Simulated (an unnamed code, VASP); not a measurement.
**Two plane-wave programs on KMgF3**

```xyz
5
Lattice="3.9569 0.0000 0.0000 0.0000 3.9569 0.0000 0.0000 0.0000 3.9569" Properties=species:S:1:pos:R:3 pbc="T T T"
K     1.9785    1.9785    1.9785
Mg    0.0000    0.0000    0.0000
F     1.9785    0.0000    0.0000
F     0.0000    1.9785    0.0000
F     0.0000    0.0000    1.9785
```

Alike in both runs: task relaxation of the atoms; functional r2SCAN; k mesh 8 × 8 × 8; occupations fermi-dirac, width 0.02 eV; no spin polarisation.

```csv
,VASP,unnamed code
version,VASP 6.6.1,unnamed code
potentials or method,"VASP PAW PBE potentials, release 64 (K_sv, Mg, F)",PAW plane waves
plane-wave cutoff (eV),520,500
valence electrons in the cell,32,40
```

```tsv
	VASP	unnamed code	unnamed code less VASP
gap on the k mesh at the Fermi level, each at its own relaxed structure (eV)	8.42	8.45	+0.027
```

VASP's potentials were made for PBE, not for r2SCAN. VASP's potentials hold 32 valence electrons a cell and the unnamed code's 40, so a difference there can come from the potentials and not from the codes. The unnamed code's warnings: stress scf threshold loose.

Noted on VASP's run: the relaxation stopped at its first step, so nothing moved.

Time and hardware:

|  | VASP | unnamed code |
| --- | --- | --- |
| wall time | not given | 8.9 s |
| run on | 1 core | 2 threads |
| processor | Intel Xeon 8259CL | Arm Neoverse V2 |
| launch command | `mpirun -np 1 vasp_std > vasp.out` | `dft run input.yaml --threads 2 --pin off --max-ram 5632MiB --backend cpu --events-out ev --progress --plain --runs-dir out` |

Each time is that of a single run on a host shared with other jobs, which can slow it. The unnamed code's time covers its whole relaxation. The unnamed code was a development build. These times show the scale of the cost.
